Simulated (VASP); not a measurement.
The system is Al3Si2I.

```xyz
6
Lattice="2.6326 -4.9342 0.0000 2.6326 4.9342 0.0000 0.0000 0.0000 5.0067" Properties=species:S:1:pos:R:3 pbc="T T T"
Al    2.6326    2.4883    2.5034
Al    2.6326   -2.4883    2.5034
Al    2.6326    0.0000    2.5034
Si    2.6326    0.0000    0.0000
Si    0.0000    0.0000    0.0000
I     0.0000    0.0000    2.5034
```

The cell was generated, and may not be a known phase.

| Property | Result |
| --- | --- |
| Program | VASP 6.6.1 |
| Task | relaxation of cell and atoms |
| Functional | PBE |
| Potentials or basis | VASP PAW PBE potentials, release 64 (Al, Si, I) |
| Cutoff | 500 eV |
| k mesh | 3 × 3 × 3 |
| Occupations | gaussian, width 0.15 eV |
| Spin | no spin polarisation |

At the start: pressure 12.9 GPa; volume 21.68 Å³/atom.

How do energy, volume and symmetry change on relaxing?

Over 14 steps the energy falls by 283.9 meV/atom and the volume is 29.00 Å³/atom (+33.8 %); space group Cmmm (No. 65, to 0.1 Å) before and after.

Step by step:
```csv
step,energy change (eV),largest force (eV/Å),pressure (GPa),volume (Å³)
1,0.0000,1.8890,12.88,130.07
2,-1.4208,0.6532,-0.94,165.16
3,-1.4235,0.6660,-0.35,161.68
4,-1.4243,0.6613,-0.54,162.76
5,-1.5027,0.5495,-0.01,161.72
6,-1.5209,0.4828,0.51,160.92
7,-1.5724,0.3542,0.42,162.56
8,-1.6698,0.0107,0.40,167.43
9,-1.4319,1.2204,0.56,177.03
10,-1.6764,0.2191,0.44,169.01
11,-1.6967,0.1453,0.19,174.01
12,-1.6995,0.1592,0.25,172.70
13,-1.7035,0.0833,-0.08,173.73
14,-1.7037,0.0638,-0.16,174.00
```

Final structure:
```
CELL_PARAMETERS angstrom
2.67912 -6.19159 0.00000
2.67912 6.19159 0.00000
0.00000 0.00000 5.24482
ATOMIC_POSITIONS crystal
Al 0.28389 0.71611 0.50000
Al 0.71611 0.28389 0.50000
Al 0.50000 0.50000 0.50000
Si 0.50000 0.50000 0.00000
Si 0.00000 0.00000 0.00000
I 0.00000 0.00000 0.50000
```

Caveat: the k points lie up to 0.43 Å⁻¹ apart in the final cell, too coarse for converged energies and pressures of a metal; the volume moved by over 15 % at a fixed basis, so the end points are rough; the relaxation stopped at a loose force limit of 0.08 eV/Å, so its end isn't a converged minimum.

The PBE cell relaxation behind this (6 atoms in its input) took 6.4 min (wall time) on one MPI rank of Intel Xeon 8481C. Command: `mpirun -np 1 vasp_std > vasp.out`. The host was shared, so the time is rough.
